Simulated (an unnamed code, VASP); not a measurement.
# One calculation of Co, two programs

File INCAR:

```
SYSTEM = Co
PREC = Accurate
ENCUT = 520
EDIFF = 1E-6
ISMEAR = -1
SIGMA = 0.1
LREAL = .False.
LASPH = .True.
NELM = 150
ALGO = Normal
ISIF = 2
LWAVE = .False.
LCHARG = .False.
ISPIN = 2
MAGMOM = 1.7 1.7
LORBIT = 11
LMAXMIX = 4
GGA = PE
NBANDS = 20
```

The input KPOINTS:

```
regular mesh
0
Gamma
  15 15 8
  0 0 0
```

Contents of POSCAR:

```
Co
1.0
    1.2465199218     -2.1590358373      0.0000000000
    1.2465199218      2.1590358373      0.0000000000
    0.0000000000      0.0000000000      4.0369295817
Co
2
Direct
    0.6666666670      0.3333333330      0.2500000000
    0.3333333330      0.6666666670      0.7500000000
```

Input for the unnamed code:

```yaml
crystal:
  lattice:
    - [1.2465199218, -2.1590358373, 0.0]
    - [1.2465199218, 2.1590358373, 0.0]
    - [0.0, 0.0, 4.0369295817]
  atoms:
    - { symbol: Co, position: [0.666666667, 0.333333333, 0.25], spin: 1.7 }
    - { symbol: Co, position: [0.333333333, 0.666666667, 0.75], spin: 1.7 }
magnetization:
  spin_polarized: true
kpoints:
  mp_grid: { grid: [15, 15, 8] }
scf:
  occupations: { method: fermi_dirac, width: 0.1 }
hamiltonian:
  xc: pbe
  pseudopotentials: { kind: all_electron, lapw: { basis_error: 0.001 } }
output:
  forces: true
  stress: true
  eigenvalues: true
```

Alike in both runs: task single point; functional PBE; k mesh 15 × 15 × 8; occupations fermi-dirac, width 0.1 eV; collinear spin.

|  | VASP | unnamed code |
| --- | --- | --- |
| version | VASP 6.6.1 | unnamed code |
| potentials or method | VASP PAW PBE potentials, release 64 (Co), cutoff 520 eV | all-electron LAPW, scalar-relativistic |

```csv
,VASP,unnamed code,unnamed code less VASP
pressure (GPa),-0.5,0.1,+0.64
"traceless stress, the component that is largest in VASP (GPa)",-0.15,-0.02,+0.129
net moment per atom (μB),1.61,1.62,+0.007
size of the moment on the site where the two differ most (μB),1.63,1.68,+0.041
```

Site moments also hang on the region over which each program counts them. The unnamed code ran all-electron here, and VASP with PAW potentials.

Time and hardware:

|  | unnamed code | VASP |
| --- | --- | --- |
| wall time | 41 s | not given |
| run on | 2 threads | 1 core |
| processor | AMD EPYC 7R43 (Zen 3) | Intel Xeon 6975P-C (Granite Rapids) |
| launch command | `dft run input.yaml --threads 2 --pin off --max-ram 6144MiB --backend cpu --events-out ev --progress --plain --runs-dir out` | `mpirun -np 1 vasp_std > vasp.out` |

Each run was timed once on a shared host, so it is rough. A time includes anything else that the run computed. The unnamed code was a development build. These times show the scale of the cost.
